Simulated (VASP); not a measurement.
# Si3N4 (P-1) in VASP: further runs

Runs on Si3N4. Level: PBE. Tasks: single point.

All numbers are computed with VASP 6.6.1; they aren't measurements. Logs are shortened: lines on timing, memory, paths and dates and some standing lists are left out, and cuts for length are marked.

**1. The cell of the first run**

The typed cell holds 14 atoms: a = 7.663 Å, b = 7.663 Å, c = 2.926 Å, α = 90.00°, β = 90.00°, γ = 120.00°.

**2. Single point, PBE**

The input, INCAR:

```
SYSTEM = Si3N4
PREC     = Accurate       ! precision mode
ENCUT    = 600            ! plane-wave cutoff, eV
EDIFF    = 1E-6           ! SCF threshold, eV
ISMEAR   = -1             ! smearing method
SIGMA    = 0.01           ! smearing width, eV
LREAL    = .FALSE.        ! projectors in reciprocal space
LASPH    = .TRUE.         ! aspherical terms in the spheres
NELM     = 120            ! most SCF steps
ALGO     = Normal         ! electronic algorithm
ISIF     = 2              ! what is computed and relaxed
LWAVE    = .FALSE.        ! write WAVECAR
LCHARG   = .FALSE.        ! write CHGCAR
GGA      = PE             ! functional
NBANDS   = 45             ! bands
GGA_COMPAT= .FALSE.
```

The input, KPOINTS:

```
Automatic mesh
0
Gamma
  1 1 2
  0.25 0.25 0.25
```

The input, POSCAR:

```
Si3N4
1.0
    7.6633883300      0.0000000000      0.0000000000
   -3.8316941700      6.6366889800      0.0000000000
    0.0000000000      0.0000000000      2.9261390000
Si N
6 8
Direct
    0.2322653823      0.8259746528      0.7494946880
    0.4058923794      0.2317096944      0.2527049467
    0.8253894001      0.5932134239      0.2522027582
    0.1746105999      0.4067865761      0.7477972418
    0.5941076206      0.7682903056      0.7472950533
    0.7677346177      0.1740253472      0.2505053120
    0.3339298775      0.6672247687      0.7428899807
    0.6660701225      0.3327752313      0.2571100193
    0.9695678155      0.6690730697      0.7523557260
    0.2994900953      0.9703015574      0.2502739288
    0.6703706277      0.7000641563      0.2476635027
    0.3296293723      0.2999358437      0.7523364973
    0.0304321845      0.3309269303      0.2476442740
    0.7005099047      0.0296984426      0.7497260712
```

Potentials or basis: VASP PAW PBE potentials, release 64 (Si, N).

The run is started by

```console
> cat potpaw_PBE.64/Si/POTCAR potpaw_PBE.64/N/POTCAR > POTCAR
> mpirun -np 1 vasp_std > vasp.out
```

OUTCAR:

```text
SYSTEM = Si3N4
   PREC = Accurate
   ENCUT = 600
   EDIFF = 1E-6
   ISMEAR = -1
   LREAL = .FALSE.
   LASPH = .TRUE.
   NELM = 120
   ISIF = 2
   GGA = PE

 ion  position               nearest neighbor table
   1  0.232  0.826  0.749-   7 1.74  10 1.75  10 1.75   9 1.75   4 3.02   5 3.02   2 3.07   3 3.08
                             2 3.08   3 3.08
   2  0.406  0.232  0.253-   8 1.74  10 1.74  12 1.75  12 1.75   3 3.02   6 3.02   1 3.07   4 3.07
                             1 3.08   4 3.08
   3  0.825  0.593  0.252-   8 1.74  11 1.75   9 1.75   9 1.75   6 3.02   2 3.02   5 3.07   1 3.08
                             5 3.08   1 3.08
   4  0.175  0.407  0.748-   7 1.74  12 1.75  13 1.75  13 1.75   1 3.02   5 3.02   2 3.07   6 3.08
                             2 3.08   6 3.08
   5  0.594  0.768  0.747-   7 1.74  14 1.74  11 1.75  11 1.75   4 3.02   1 3.02   6 3.07   3 3.07
                             6 3.08   3 3.08
   6  0.768  0.174  0.251-   8 1.74  14 1.75  14 1.75  13 1.75   3 3.02   2 3.02   5 3.07   4 3.08
                             5 3.08   4 3.08
   7  0.334  0.667  0.743-   5 1.74   1 1.74   4 1.74
   8  0.666  0.333  0.257-   2 1.74   6 1.74   3 1.74
   9  0.970  0.669  0.752-   3 1.75   3 1.75   1 1.75
  10  0.299  0.970  0.250-   2 1.74   1 1.75   1 1.75
  11  0.670  0.700  0.248-   3 1.75   5 1.75   5 1.75
  12  0.330  0.300  0.752-   4 1.75   2 1.75   2 1.75
  13  0.030  0.331  0.248-   4 1.75   4 1.75   6 1.75
  14  0.701  0.030  0.750-   5 1.74   6 1.75   6 1.75

  LATTYP: Found a hexagonal cell.
 ALAT       =     7.6633883300
 C/A-ratio  =     0.3818335799

  Lattice vectors:

 A1 = (   7.6633883300,   0.0000000000,   0.0000000000)
 A2 = (  -3.8316941700,   6.6366889800,   0.0000000000)
 A3 = (   0.0000000000,   0.0000000000,   2.9261390000)

Analysis of symmetry for initial positions (statically):
=====================================================================
 Subroutine PRICEL returns:
 Original cell was already a primitive cell.

 Routine SETGRP: Setting up the symmetry group for a
 hexagonal supercell.

 Subroutine GETGRP returns: Found  2 space group operations
 (whereof  2 operations were pure point group operations)
 out of a pool of 24 trial point group operations.

The static configuration has the point symmetry S_2 .

Analysis of symmetry for dynamics (positions and initial velocities):
=====================================================================
 Subroutine PRICEL returns:
 Original cell was already a primitive cell.

 Routine SETGRP: Setting up the symmetry group for a
 hexagonal supercell.

 Subroutine GETGRP returns: Found  2 space group operations
 (whereof  2 operations were pure point group operations)
 out of a pool of 24 trial point group operations.

The dynamic configuration has the point symmetry S_2 .

 Subroutine INISYM returns: Found  2 space group operations
 (whereof  2 operations are pure point group operations),
 and found     1 'primitive' translations

----------------------------------------------------------------------------------------

                                     Primitive cell

  volume of cell :     148.8220

  direct lattice vectors                    reciprocal lattice vectors
     7.663388330  0.000000000  0.000000000     0.130490582  0.075338772  0.000000000
    -3.831694170  6.636688980  0.000000000     0.000000000  0.150677545  0.000000000
     0.000000000  0.000000000  2.926139000     0.000000000  0.000000000  0.341747265

  length of vectors
     7.663388330  7.663388339  2.926139000     0.150677545  0.150677545  0.341747265

  position of ions in fractional coordinates (direct lattice)
     0.232265382  0.825974653  0.749494688
     0.405892379  0.231709694  0.252704947
     0.825389400  0.593213424  0.252202758
     0.174610600  0.406786576  0.747797242
     0.594107621  0.768290306  0.747295053
     0.767734618  0.174025347  0.250505312
     0.333929877  0.667224769  0.742889981
     0.666070123  0.332775231  0.257110019
     0.969567815  0.669073070  0.752355726
     0.299490095  0.970301557  0.250273929
     0.670370628  0.700064156  0.247663503
     0.329629372  0.299935844  0.752336497
     0.030432185  0.330926930  0.247644274
     0.700509905  0.029698443  0.749726071

  ion indices of the primitive-cell ions
   primitive index   ion index
                 1           1
[... 28 lines left out ...]

  Length of vectors
     0.150677545  0.150677545  0.170873632

  Shift w.r.t. Gamma in fractional coordinates (k-lattice)
     0.250000000  0.250000000  0.250000000

 Subroutine IBZKPT returns following result:
 ===========================================

 Found     12 irreducible k-points:

 Following reciprocal coordinates:
            Coordinates               Weight
  0.250000  0.250000  0.125000      2.000000
 -0.250000  0.500000  0.125000      2.000000
  0.500000  0.250000  0.125000      2.000000
 -0.250000 -0.250000  0.125000      2.000000
  0.250000  0.500000  0.125000      2.000000
  0.500000 -0.250000  0.125000      2.000000
  0.250000  0.250000 -0.375000      2.000000
 -0.250000  0.500000 -0.375000      2.000000
  0.500000  0.250000 -0.375000      2.000000
 -0.250000 -0.250000 -0.375000      2.000000
  0.250000  0.500000 -0.375000      2.000000
  0.500000 -0.250000 -0.375000      2.000000
   k-points           NKPTS =     12   k-points in BZ     NKDIM =     12   number of bands    NBANDS=     45
   number of dos      NEDOS =    301   number of ions     NIONS =     14
   total plane-waves  NPLWV =  98304
   dimension x,y,z NGX =    64 NGY =   64 NGZ =   24
   dimension x,y,z NGXF=   128 NGYF=  128 NGZF=   48
   ions per type =               6   8
   NGX,Y,Z   is equivalent  to a cutoff of  13.88, 13.88, 13.64 a.u.
   NGXF,Y,Z  is equivalent  to a cutoff of  27.77, 27.77, 27.27 a.u.
 SYSTEM =  Si3N4
   PREC   = accura    normal or accurate (medium, high low for compatibility)
   ISTART =      0    job   : 0-new  1-cont  2-samecut
   ICHARG =      2    charge: 1-file 2-atom 10-const
   ISPIN  =      1    spin polarized calculation?
   LNONCOLLINEAR =      F non collinear calculations
   LSORBIT =      F    spin-orbit coupling
   LASPH  =      T    aspherical Exc in radial PAW
   ENCUT  =  600.0 eV  44.10 Ry    6.64 a.u.  15.31 15.31  5.84*2*pi/ulx,y,z
   NELM   =    120;   NELMIN=  2; NELMDL= -5     # of ELM steps
   EDIFF  = 0.1E-05   stopping-criterion for ELM
   LREAL  =      F    real-space projection
   EDIFFG = 0.1E-04   stopping-criterion for IOM
   NSW    =      0    number of steps for IOM
   IBRION =     -1    ionic relax: 0-MD 1-quasi-New 2-CG
   NFREE  =      0    steps in history (QN), initial steepest desc. (CG)
   ISIF   =      2    stress and relaxation
   ISYM   =      2    0-nonsym 1-usesym 2-fastsym
   POTIM  = 0.5000    time-step for ionic-motion
   TEBEG  =    0.0;   TEEND  =   0.0 temperature during run
   PSTRESS=    0.0 pullay stress
   NELECT =      64.0000    total number of electrons
   NUPDOWN=      -1.0000    fix difference up-down
   EMIN   =  10.00;   EMAX   =-10.00  energy-range for DOS
   EFERMI =   0.00;   METHOD = LEGACY
   ISMEAR =    -1;   SIGMA  =   0.01  broadening in eV -4-tet -1-fermi 0-gaus
   EFERMI_NEDOS =   21; number of points for ismear=-14 and -15
   IALGO  =     38    algorithm
   IMIX   =      4    mixing-type and parameters
     AMIX     =   0.40;   BMIX     =  1.00
     AMIX_MAG =   1.60;   BMIX_MAG =  1.00
  volume/ion in A,a.u.               =      10.63        71.74
  Fermi-wavevector in a.u.,A,eV,Ry     =   1.235698  2.335131 20.775416  1.526950
  Thomas-Fermi vector in A             =   2.370337
   LORBIT       =      0    0 simple, 1 ext, 2 COOP (PROOUT), +10 PAW based schemes
   GGA     = PE    functional components
   LHFCALC =     F    Hartree Fock is set to
   AEXX    =    0.0000 exact exchange contribution
   IVDW    =     0    specifies the selected vdW correction
   LEPSILON=     F    determine dielectric tensor
   LRPA    =     F    only Hartree local field effects (RPA)
 non-spin polarized calculation
  energy-cutoff  :      600.00
  volume of cell :      148.82
 maximum number of plane-waves:      4977
 NGX is ok and might be reduce to    64

 number of electron      63.9999999 magnetization

 Free energy of the ion-electron system (eV)
  ---------------------------------------------------
  ext. energy  EPLUGINS =         0.00000000
  ---------------------------------------------------
  free energy    TOTEN  =      -114.67124668 eV

  energy without entropy =     -114.67124668  energy(sigma->0) =     -114.67124668

 E-fermi :   6.3397     XC(G=0): -10.7128

 val. band max:        6.0497807134   @ k =   0.2500   0.2500   0.1250
 cond. band min:      11.3634454424   @ k =   0.5000  -0.2500  -0.3750
 fundamental gap:      5.3136647291
 Fermi energy:         6.3396862502

 k-point     1 :       0.2500    0.2500    0.1250
  band No.  band energies     occupation
      1     -10.9714      2.00000
      2     -10.5198      2.00000
      3     -10.4209      2.00000
      4      -9.4083      2.00000
      5      -9.0136      2.00000
      6      -8.3213      2.00000
[... 553 lines left out ...]
     43      14.2789      0.00000
     44      14.5474      0.00000
 [bands above 44 left out]

------------------------ aborting loop because EDIFF is reached ----------------------------------------

  FORCE on cell =-STRESS in cart. coord.  units (eV):
  Direction    XX          YY          ZZ          XY          YZ          ZX
  --------------------------------------------------------------------------------------
  -------------------------------------------------------------------------------------
  Total       -0.0866351      0.3214272     -1.2214496     -0.1638745     -0.1026663     -0.1061991
  in kB       -0.9326898      3.4603971    -13.1497920     -1.7642282     -1.1052778     -1.1433103
  external PRESSURE =      -3.5406949 kB  Pullay stress =       0.0000000 kB

 VOLUME and BASIS-vectors are now :
 -----------------------------------------------------------------------------
  energy-cutoff  :      600.00
  volume of cell :      148.82
      direct lattice vectors                 reciprocal lattice vectors
     7.663388330  0.000000000  0.000000000     0.130490582  0.075338772  0.000000000
    -3.831694170  6.636688980  0.000000000     0.000000000  0.150677545  0.000000000
     0.000000000  0.000000000  2.926139000     0.000000000  0.000000000  0.341747265

 POSITION                                       TOTAL-FORCE (eV/Angst)
 -----------------------------------------------------------------------------------
     -1.38494      5.48174      2.19313        -0.088740     -0.103364      0.039486
      2.22267      1.53779      0.73945        -0.039823      0.091986     -0.024687
      4.05227      3.93697      0.73798         0.027976     -0.009045     -0.009091
     -0.22057      2.69972      2.18816        -0.027976      0.009045      0.009091
      1.60902      5.09890      2.18669         0.039823     -0.091986      0.024687
      5.21664      1.15495      0.73301         0.088740      0.103364     -0.039486
      0.00243      4.42816      2.17380        -0.031487     -0.000381      0.089517
      3.82926      2.20853      0.75234         0.031487      0.000381     -0.089517
      4.86649      4.44043      2.20150         0.090770      0.094594     -0.046712
     -1.42279      6.43959      0.73234         0.024230     -0.089389     -0.033803
      2.45488      4.64611      0.72470        -0.033079      0.012713      0.029895
      1.37682      1.99058      2.20144         0.033079     -0.012713     -0.029895
     -1.03480      2.19626      0.72464        -0.090770     -0.094594      0.046712
      5.25448      0.19710      2.19380        -0.024230      0.089389      0.033803
 -----------------------------------------------------------------------------------
    total drift:                                0.000000      0.000000     -0.000000

  FREE ENERGIE OF THE ION-ELECTRON SYSTEM (eV)
  ---------------------------------------------------
  free  energy   TOTEN  =      -114.6712466803 eV

  energy  without entropy=     -114.6712466803  energy(sigma->0) =     -114.67124668
```

Run time: 3.3 min. Hardware: 1 thread of Intel Xeon 8259CL, shared host; peak memory 0.31 GiB.

Results:

| Item | Value |
| --- | --- |
| Free energy | -114.6712 eV |
| Pressure | -0.4 GPa |
| Largest force | 0.142 eV/Å |
| Band gap on the k mesh | 5.31 eV (least direct gap 5.60 eV) |

Forces on the atoms (eV/Å):
```
Si  -0.089 -0.103  0.039
Si  -0.040  0.092 -0.025
Si   0.028 -0.009 -0.009
Si  -0.028  0.009  0.009
Si   0.040 -0.092  0.025
Si   0.089  0.103 -0.039
N   -0.031  0.000  0.090
N    0.031  0.000 -0.090
N    0.091  0.095 -0.047
N    0.024 -0.089 -0.034
N   -0.033  0.013  0.030
N    0.033 -0.013 -0.030
N   -0.091 -0.095  0.047
N   -0.024  0.089  0.034
```

Caveat: a shifted mesh leaves out Γ, where band edges can lie.

(Part 1 of 2 ends here.)
